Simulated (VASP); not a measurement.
A run of VASP 6.6.1:

File INCAR:

```
ALGO = Normal ; EDIFF = 1E-6
ENCUT = 520 ; GGA = CA
ISIF = 2 ; ISMEAR = -1
LASPH = T ; LCHARG = F
LREAL = F ; LWAVE = F
NBANDS = 34 ; NELM = 60
PREC = Accurate ; SIGMA = 0.05
```

File KPOINTS:

```
k-points
0
Gamma
  7 7 7
```

File POSCAR:

```
Tc
1.0
    3.8112645459      0.0000000000      0.0000000000
    0.0000000000      3.8112645459      0.0000000000
    0.0000000000      0.0000000000      3.8112645459
Tc
4
Direct
    0.0000000000      0.0000000000      0.0000000000
    0.0000000000      0.5000000000      0.5000000000
    0.5000000000      0.0000000000      0.5000000000
    0.5000000000      0.5000000000      0.0000000000
```

Potentials or basis: VASP PAW LDA potentials, release 64 (Tc_pv).

The run is started by

```sh
$ cat potpaw_LDA.64/Tc_pv/POTCAR > POTCAR
$ mpirun -np 1 vasp_std > vasp.out
```

Hardware: 1 thread of Intel(R) Xeon(R) 6975P-C (Granite Rapids), on a shared host.

Q: Estimate the wall time of this run.

A: Run time: 11 s on 1 thread of Intel(R) Xeon(R) 6975P-C (Granite Rapids), with other jobs on the host, peak memory 0.15 GiB. Counts: scf iterations 11, k points 20.
